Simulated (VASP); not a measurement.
Input of a VASP 6.6.1 run:

INCAR

```
PREC = Accurate
ENCUT = 520
EDIFF = 1E-7
ISMEAR = 0
SIGMA = 0.05
LREAL = F
LASPH = T
NELM = 80
ALGO = Normal
ISIF = 2
LWAVE = F
LCHARG = F
GGA = CA
NBANDS = 35
```

KPOINTS

```
Automatic mesh
0
Gamma
  12 12 4
```

The input POSCAR:

```
WS2
1.0
    3.1265905160      0.0000000000      0.0000000000
   -1.5632952580      2.7077068141      0.0000000000
    0.0000000000      0.0000000000     12.1520250223
W S
2 4
Direct
    0.3333333333      0.6666666667      0.2500000000
    0.6666666667      0.3333333333      0.7500000000
    0.3333333333      0.6666666667      0.6214323947
    0.6666666667      0.3333333333      0.1214323947
    0.3333333333      0.6666666667      0.8785676053
    0.6666666667      0.3333333333      0.3785676053
```

Potentials or basis: VASP PAW LDA potentials, release 64 (W_sv, S).

Run with:

```bash
$ cat potpaw_LDA.64/W_sv/POTCAR potpaw_LDA.64/S/POTCAR > POTCAR
$ mpirun -np 1 vasp_std > vasp.out
```

Problem. Predict the pressure.

Solution. 0.4 GPa.

Problem. Estimate the largest force.

Solution. 0.042 eV/Å.

Forces on the atoms (eV/Å):
```
W    0.000  0.000  0.000
W    0.000  0.000  0.000
S    0.000  0.000 -0.042
S    0.000  0.000 -0.042
S    0.000  0.000  0.042
S    0.000  0.000  0.042
```

Cost: the LDA single point behind this (6 atoms in its input) took 2.9 min (wall time) on one MPI rank of Intel Xeon Platinum 8259CL (Skylake/Cascade Lake). The host was shared, so the time is rough.
